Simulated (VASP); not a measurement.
# I (Im-3m) in VASP: further runs

Runs on I. Level: PBE. Tasks: single point, relaxation of cell and atoms.

Program: VASP 6.6.1. These are calculated values, not measurements. Logs are shortened: lines on timing, memory, paths and dates and some standing lists are left out, and cuts for length are marked.

## (1) The cell of the first run

Symmetry: Im-3m, No. 229, cubic system. The conventional cell has a = 4.162 Å, b = 4.162 Å, c = 4.162 Å, α = 90.00°, β = 90.00°, γ = 90.00°. I (site symmetry m-3m) has 14 I at 3.60 to 4.16 Å within 4.7 Å.

## (2) Single point, PBE

INCAR reads:

```
SYSTEM = I
PREC     = Accurate       ! precision mode
ENCUT    = 500            ! plane-wave cutoff, eV
EDIFF    = 1E-6           ! SCF threshold, eV
ISMEAR   = -1             ! smearing method
SIGMA    = 0.1            ! smearing width, eV
LREAL    = .False.        ! projectors in reciprocal space
LASPH    = .True.         ! aspherical terms in the spheres
NELM     = 120            ! most SCF steps
ALGO     = Normal         ! electronic algorithm
ISIF     = 2              ! what is computed and relaxed
LWAVE    = .False.        ! write WAVECAR
LCHARG   = .False.        ! write CHGCAR
GGA      = PE             ! functional
NBANDS   = 10             ! bands
GGA_COMPAT= .False.
```

KPOINTS reads:

```
regular mesh
0
Gamma
  13 13 13
  0 0 0
```

POSCAR reads:

```
I
1.0
   -2.0810693125      2.0810693125      2.0810693125
    2.0810693125     -2.0810693125      2.0810693125
    2.0810693125      2.0810693125     -2.0810693125
I
1
Direct
    0.0000000000      0.0000000000      0.0000000000
```

Potentials or basis: VASP PAW PBE potentials, release 64 (I).

Started as:

```sh
$ cat potpaw_PBE.64/I/POTCAR > POTCAR
$ mpirun -np 1 vasp_std > vasp.out
```

OUTCAR:

```text
SYSTEM = I
   PREC = Accurate
   ENCUT = 500
   EDIFF = 1E-6
   ISMEAR = -1
   LREAL = .False.
   LASPH = .True.
   NELM = 120
   ISIF = 2
   GGA = PE

 ion  position               nearest neighbor table
   1  0.000  0.000  0.000-

  LATTYP: Found a body centered cubic cell.
 ALAT       =     4.1621386250

  Lattice vectors:

 A1 = (  -2.0810693125,   2.0810693125,   2.0810693125)
 A2 = (   2.0810693125,  -2.0810693125,   2.0810693125)
 A3 = (   2.0810693125,   2.0810693125,  -2.0810693125)

Analysis of symmetry for initial positions (statically):
=====================================================================
 Subroutine PRICEL returns:
 Original cell was already a primitive cell.

 Routine SETGRP: Setting up the symmetry group for a
 body centered cubic supercell.

 Subroutine GETGRP returns: Found 48 space group operations
 (whereof 48 operations were pure point group operations)
 out of a pool of 48 trial point group operations.

The static configuration has the point symmetry O_h .

Analysis of symmetry for dynamics (positions and initial velocities):
=====================================================================
 Subroutine PRICEL returns:
 Original cell was already a primitive cell.

 Routine SETGRP: Setting up the symmetry group for a
 body centered cubic supercell.

 Subroutine GETGRP returns: Found 48 space group operations
 (whereof 48 operations were pure point group operations)
 out of a pool of 48 trial point group operations.

The dynamic configuration has the point symmetry O_h .

 Subroutine INISYM returns: Found 48 space group operations
 (whereof 48 operations are pure point group operations),
 and found     1 'primitive' translations

----------------------------------------------------------------------------------------

                                     Primitive cell

  volume of cell :      36.0512

  direct lattice vectors                    reciprocal lattice vectors
    -2.081069312  2.081069312  2.081069312     0.000000000  0.240261099  0.240261099
     2.081069312 -2.081069312  2.081069312     0.240261099  0.000000000  0.240261099
     2.081069312  2.081069312 -2.081069312     0.240261099  0.240261099  0.000000000

  length of vectors
     3.604517783  3.604517783  3.604517783     0.339780505  0.339780505  0.339780505

  position of ions in fractional coordinates (direct lattice)
     0.000000000  0.000000000  0.000000000

  ion indices of the primitive-cell ions
   primitive index   ion index
                 1           1

----------------------------------------------------------------------------------------

 KPOINTS: regular mesh

Automatic generation of k-mesh.
 Grid dimensions read from file:
 generate k-points for:   13   13   13

 Generating k-lattice:

  Cartesian coordinates                     Fractional coordinates (reciprocal lattice)
     0.000000000  0.018481623  0.018481623     0.076923077  0.000000000  0.000000000
     0.018481623  0.000000000  0.018481623     0.000000000  0.076923077  0.000000000
     0.018481623  0.018481623  0.000000000     0.000000000  0.000000000  0.076923077

  Length of vectors
     0.026136962  0.026136962  0.026136962

  Shift w.r.t. Gamma in fractional coordinates (k-lattice)
     0.000000000  0.000000000  0.000000000

 Subroutine IBZKPT returns following result:
 ===========================================

 Found     84 irreducible k-points:

 Following reciprocal coordinates:
            Coordinates               Weight
  0.000000  0.000000  0.000000      1.000000
  0.076923  0.000000  0.000000     12.000000
  0.153846  0.000000  0.000000     12.000000
  0.230769  0.000000  0.000000     12.000000
  0.307692  0.000000  0.000000     12.000000
  0.384615  0.000000  0.000000     12.000000
[... 16 lines left out ...]
  0.153846  0.076923  0.076923     24.000000
  0.230769  0.076923  0.076923     24.000000
 [... further k-points ...]
   k-points           NKPTS =     84   k-points in BZ     NKDIM =     84   number of bands    NBANDS=     10
   number of dos      NEDOS =    301   number of ions     NIONS =      1
   total plane-waves  NPLWV =  21952
   dimension x,y,z NGX =    28 NGY =   28 NGZ =   28
   dimension x,y,z NGXF=    56 NGYF=   56 NGZF=   56
   ions per type =               1
   NGX,Y,Z   is equivalent  to a cutoff of  12.91, 12.91, 12.91 a.u.
   NGXF,Y,Z  is equivalent  to a cutoff of  25.83, 25.83, 25.83 a.u.
 SYSTEM =  I
   PREC   = accura    normal or accurate (medium, high low for compatibility)
   ISTART =      0    job   : 0-new  1-cont  2-samecut
   ICHARG =      2    charge: 1-file 2-atom 10-const
   ISPIN  =      1    spin polarized calculation?
   LNONCOLLINEAR =      F non collinear calculations
   LSORBIT =      F    spin-orbit coupling
   LASPH  =      T    aspherical Exc in radial PAW
   ENCUT  =  500.0 eV  36.75 Ry    6.06 a.u.   6.57  6.57  6.57*2*pi/ulx,y,z
   NELM   =    120;   NELMIN=  2; NELMDL= -5     # of ELM steps
   EDIFF  = 0.1E-05   stopping-criterion for ELM
   LREAL  =      F    real-space projection
   EDIFFG = 0.1E-04   stopping-criterion for IOM
   NSW    =      0    number of steps for IOM
   IBRION =     -1    ionic relax: 0-MD 1-quasi-New 2-CG
   NFREE  =      0    steps in history (QN), initial steepest desc. (CG)
   ISIF   =      2    stress and relaxation
   ISYM   =      2    0-nonsym 1-usesym 2-fastsym
   POTIM  = 0.5000    time-step for ionic-motion
   TEBEG  =    0.0;   TEEND  =   0.0 temperature during run
   PSTRESS=    0.0 pullay stress
   NELECT =       7.0000    total number of electrons
   NUPDOWN=      -1.0000    fix difference up-down
   EMIN   =  10.00;   EMAX   =-10.00  energy-range for DOS
   EFERMI =   0.00;   METHOD = LEGACY
   ISMEAR =    -1;   SIGMA  =   0.10  broadening in eV -4-tet -1-fermi 0-gaus
   EFERMI_NEDOS =   21; number of points for ismear=-14 and -15
   IALGO  =     38    algorithm
   IMIX   =      4    mixing-type and parameters
     AMIX     =   0.40;   BMIX     =  1.00
     AMIX_MAG =   1.60;   BMIX_MAG =  1.00
  volume/ion in A,a.u.               =      36.05       243.29
  Fermi-wavevector in a.u.,A,eV,Ry     =   0.947984  1.791430 12.227195  0.898674
  Thomas-Fermi vector in A             =   2.076129
   LORBIT       =      0    0 simple, 1 ext, 2 COOP (PROOUT), +10 PAW based schemes
   GGA     = PE    functional components
   LHFCALC =     F    Hartree Fock is set to
   AEXX    =    0.0000 exact exchange contribution
   IVDW    =     0    specifies the selected vdW correction
   LEPSILON=     F    determine dielectric tensor
   LRPA    =     F    only Hartree local field effects (RPA)
 non-spin polarized calculation
  energy-cutoff  :      500.00
  volume of cell :       36.05
 maximum number of plane-waves:       947
   NGX = 13   NGY = 13   NGZ = 13

 number of electron       7.0000001 magnetization

 Free energy of the ion-electron system (eV)
  ---------------------------------------------------
  ext. energy  EPLUGINS =         0.00000000
  ---------------------------------------------------
  free energy    TOTEN  =        -1.08616693 eV

  energy without entropy =       -1.02794423  energy(sigma->0) =       -1.05705558

 E-fermi :   4.2604     XC(G=0):  -8.9736

 val. band max:        4.2596215933   @ k =  -0.3846  -0.4615   0.0769
 cond. band min:       4.2684931685   @ k =  -0.3077  -0.4615   0.0769
 fundamental gap:      0.0088715752
 Fermi energy:         4.2604333852

 k-point     1 :       0.0000    0.0000    0.0000
  band No.  band energies     occupation
      1      -9.1086      2.00000
      2       5.0577      0.00069
      3       5.0577      0.00069
      4       5.0577      0.00069
      5      11.1427      0.00000
      6      14.0146      0.00000
      7      14.0146      0.00000
      8      14.0146      0.00000
      9      16.2617      0.00000
     10      16.2617      0.00000

 k-point     2 :       0.0769    0.0000    0.0000
  band No.  band energies     occupation
      1      -9.0455      2.00000
      2       4.6147      0.05625
      3       4.9369      0.00230
      4       5.0407      0.00082
      5      11.5231      0.00000
      6      13.6924      0.00000
      7      13.8394      0.00000
      8      14.3111      0.00000
      9      15.5429      0.00000
     10      15.9099      0.00000

 k-point     3 :       0.1538    0.0000    0.0000
  band No.  band energies     occupation
      1      -8.8629      2.00000
      2       3.5893      1.99757
      3       4.6286      0.04913
      4       4.9924      0.00132
      5      11.9146      0.00000
      6      13.0640      0.00000
      7      13.7204      0.00000
      8      15.1451      0.00000
      9      15.5305      0.00000
     10      15.5842      0.00000

 k-point     4 :       0.2308    0.0000    0.0000
  band No.  band energies     occupation
      1      -8.5822      2.00000
      2       2.3993      2.00000
      3       4.2448      1.07824
      4       4.9224      0.00266
      5      11.3917      0.00000
      6      12.4527      0.00000
      7      14.5129      0.00000
      8      15.5337      0.00000
      9      16.2753      0.00000
     10      16.3980      0.00000

 k-point     5 :       0.3077    0.0000    0.0000
  band No.  band energies     occupation
      1      -8.2460      2.00000
      2       1.2870      2.00000
      3       3.8852      1.95413
      4       4.8459      0.00572
      5      10.7403      0.00000
      6      11.9623      0.00000
      7      15.4049      0.00000
      8      15.7718      0.00000
      9      17.5054      0.00000
     10      17.9590      0.00000

 k-point     6 :       0.3846    0.0000    0.0000
  band No.  band energies     occupation
      1      -7.9266      2.00000
      2       0.4153      2.00000
      3       3.6157      1.99684
      4       4.7810      0.01091
      5      10.2684      0.00000
      6      11.6259      0.00000
      7      16.2696      0.00000
      8      16.2699      0.00000
      9      18.3939      0.00000
     10      19.5055      0.00000
[... 183 lines left out ...]
 k-point    21 :       0.3077    0.3077    0.0000
  band No.  band energies     occupation
      1      -7.5081      2.00000
      2       0.7476      2.00000
      3       1.3847      2.00000
      4       4.1551      1.48288
      5      11.4362      0.00000
      6      13.5573      0.00000
      7      14.4776      0.00000
      8      17.2220      0.00000
      9      18.0848      0.00000
     10      20.3576      0.00000

 k-point    22 :       0.0769    0.0769    0.0769
  band No.  band energies     occupation
      1      -8.7481      2.00000
      2       3.0525      1.99999
      3       4.6841      0.02851
      4       4.6841      0.02851
      5      12.5301      0.00000
      6      12.8397      0.00000
      7      12.8397      0.00000
      8      15.7992      0.00000
      9      15.7992      0.00000
     10      16.4207      0.00000

 k-point    23 :       0.1538    0.0769    0.0769
  band No.  band energies     occupation
      1      -8.4812      2.00000
      2       2.1220      2.00000
      3       4.1586      1.46925
      4       4.5512      0.10353
      5      12.1221      0.00000
      6      12.4733      0.00000
      7      13.6506      0.00000
      8      15.9982      0.00000
      9      16.0958      0.00000
     10      18.0713      0.00000

 k-point    24 :       0.2308    0.0769    0.0769
  band No.  band energies     occupation
      1      -8.1643      2.00000
      2       1.2318      2.00000
      3       3.6153      1.99685
      4       4.4124      0.35908
      5      11.5616      0.00000
      6      12.2215      0.00000
      7      14.9404      0.00000
      8      16.3130      0.00000
      9      16.6234      0.00000
     10      19.7046      0.00000

 [... further k-points ...]

------------------------ aborting loop because EDIFF is reached ----------------------------------------

  FORCE on cell =-STRESS in cart. coord.  units (eV):
  Direction    XX          YY          ZZ          XY          YZ          ZX
  --------------------------------------------------------------------------------------
  -------------------------------------------------------------------------------------
  Total        0.0035710      0.0035710      0.0035710      0.0000000      0.0000000     -0.0000000
  in kB        0.1587004      0.1587004      0.1587004      0.0000000      0.0000000     -0.0000000
  external PRESSURE =       0.1587004 kB  Pullay stress =       0.0000000 kB

 VOLUME and BASIS-vectors are now :
 -----------------------------------------------------------------------------
  energy-cutoff  :      500.00
  volume of cell :       36.05
      direct lattice vectors                 reciprocal lattice vectors
    -2.081069312  2.081069312  2.081069312     0.000000000  0.240261099  0.240261099
     2.081069312 -2.081069312  2.081069312     0.240261099  0.000000000  0.240261099
     2.081069312  2.081069312 -2.081069312     0.240261099  0.240261099  0.000000000

 POSITION                                       TOTAL-FORCE (eV/Angst)
 -----------------------------------------------------------------------------------
      0.00000      0.00000      0.00000         0.000000     -0.000000     -0.000000
 -----------------------------------------------------------------------------------
    total drift:                                0.000000      0.000000     -0.000000

  FREE ENERGIE OF THE ION-ELECTRON SYSTEM (eV)
  ---------------------------------------------------
  free  energy   TOTEN  =        -1.0861669303 eV

  energy  without entropy=       -1.0279442280  energy(sigma->0) =       -1.05705558
```

Run time: 14 s. Hardware: 1 thread of Intel Xeon 8481C, shared host; peak memory 0.17 GiB.

Results:

```
Free energy            : -1.0862 eV
Pressure               : 0.0 GPa
Band gap on the k mesh : zero (an odd number of electrons rules out a gap without spin polarisation)
```

Levels at points of the mesh, in eV from the Fermi level:
```tsv
k point	band 1	band 2	band 3	band 4	band 5	band 6	band 7	band 8	band 9
(0.00, 0.00, 0.00)	-13.37	0.80	0.80	0.80	6.88	9.75	9.75	9.75	12.00
```

Caveat: spin-orbit coupling is left out, which moves the levels of the heavy elements; an odd number of electrons without spin polarisation forces a metal; a magnetic or distorted state may lie lower.

## (3) Relaxation of cell and atoms, PBE, target pressure 0.049 GPa, at which the enthalpy is minimised

This run uses another cell than the first one, of 35.25 Å³/atom.

INCAR reads:

```
SYSTEM = I
ALGO = Normal
EDIFF = 1E-7
EDIFFG = -0.005
ENCUT = 500
GGA = PE
GGA_COMPAT = .FALSE.
IBRION = 2
ISIF = 3
ISMEAR = -1
LASPH = .TRUE.
LCHARG = .FALSE.
LREAL = .FALSE.
LWAVE = .FALSE.
NELM = 120
NELMIN = 4
NSW = 60
PREC = Accurate
PSTRESS = 0.49
SIGMA = 0.1
```

KPOINTS reads:

```
k-points
0
G
  13 13 13
  0 0 0
```

POSCAR reads:

```
I
1.0
   -2.0655968217      2.0655968217      2.0655968217
    2.0655968217     -2.0655968217      2.0655968217
    2.0655968217      2.0655968217     -2.0655968217
I
1
Direct
    0.0000000000      0.0000000000      0.0000000000
```

Potentials or basis: VASP PAW PBE potentials, release 64 (I).

Started as:

```sh
$ cat potpaw_PBE.64/I/POTCAR > POTCAR
$ mpirun -np 1 vasp_std > vasp.out
```

Run time: 47 s. Hardware: 1 thread of Intel Xeon 8481C, shared host; peak memory 0.17 GiB.

It converged, with:

```
Free energy                                                : -1.0861 eV
Relaxed volume                                             : 36.04 Å³/atom
Relaxed cell                                               : a = 3.604 Å, b = 3.604 Å, c = 3.604 Å, α = 109.47°, β = 109.47°, γ = 109.47°
Space group after relaxing (to 0.1 Å)                      : Im-3m (No. 229)
Energy change on relaxing (the run minimises the enthalpy) : -1.5 meV/atom
Ionic steps                                                : 3
Pressure after relaxing                                    : 0.0 GPa
Band gap on the k mesh                                     : zero (an odd number of electrons rules out a gap without spin polarisation)
```

The path:
| step | energy change (eV) | largest force (eV/Å) | pressure (GPa) | volume (Å³) |
| --- | --- | --- | --- | --- |
| 1 | 0.0000 | 0.0000 | 0.57 | 35.25 |
| 2 | -0.0014 | 0.0000 | 0.17 | 35.85 |
| 3 | -0.0015 | 0.0000 | 0.04 | 36.04 |

Final structure:
```cif
data_structure
_symmetry_space_group_name_H-M 'P 1'
_symmetry_Int_Tables_number 1
_cell_length_a 3.6043
_cell_length_b 3.6043
_cell_length_c 3.6043
_cell_angle_alpha 109.471
_cell_angle_beta 109.471
_cell_angle_gamma 109.471
_cell_volume 36.04
loop_
_atom_site_label
_atom_site_type_symbol
_atom_site_fract_x
_atom_site_fract_y
_atom_site_fract_z
_atom_site_occupancy
I1 I 0.00000 0.00000 0.00000 1
```

Levels at points of the mesh, in eV from the Fermi level:
```
           k point  band 1  band 2  band 3  band 4  band 5  band 6  band 7
(0.00, 0.00, 0.00)  -13.37    0.80    0.80    0.80    6.88    9.75    9.75
```

Caveat: the cell is relaxed towards a set pressure, so the run minimises the enthalpy, not the energy; spin-orbit coupling is left out, which moves the levels of the heavy elements; an odd number of electrons without spin polarisation forces a metal; a magnetic or distorted state may lie lower.
